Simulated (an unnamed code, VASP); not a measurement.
**Cs in VASP and in the unnamed code**

```xyz
1
Lattice="0.0000 3.8081 3.8081 3.8081 0.0000 3.8081 3.8081 3.8081 0.0000" Properties=species:S:1:pos:R:3 pbc="T T T"
Cs    0.0000    0.0000    0.0000
```

Alike in both runs: task relaxation of cell and atoms; functional LDA; k mesh 7 × 7 × 7; occupations fermi-dirac, width 0.1 eV; no spin polarisation.

|  | VASP | unnamed code |
| --- | --- | --- |
| version | VASP 6.6.1 | unnamed code |
| potentials or method | VASP PAW LDA potentials, release 64 (Cs_sv), cutoff 600 eV | plane waves (420 eV) with PAW, scalar-relativistic |
| valence electrons in the cell | 9 | 9 |

The unnamed code gave:

| Item | Value |
| --- | --- |
| relaxed volume (Å³/atom) | 96.17 |
| relaxed cell length with the largest relative difference (Å) | 5.143 |

Task: What did VASP give for the same quantities?

Result: Relaxed volume (Å³/atom): 95.50; relaxed cell length with the largest relative difference (Å): 5.131.

LDA's correlation is that of Perdew and Zunger in VASP and of Perdew and Wang (1992) in the unnamed code.

Spin-orbit coupling is off throughout.
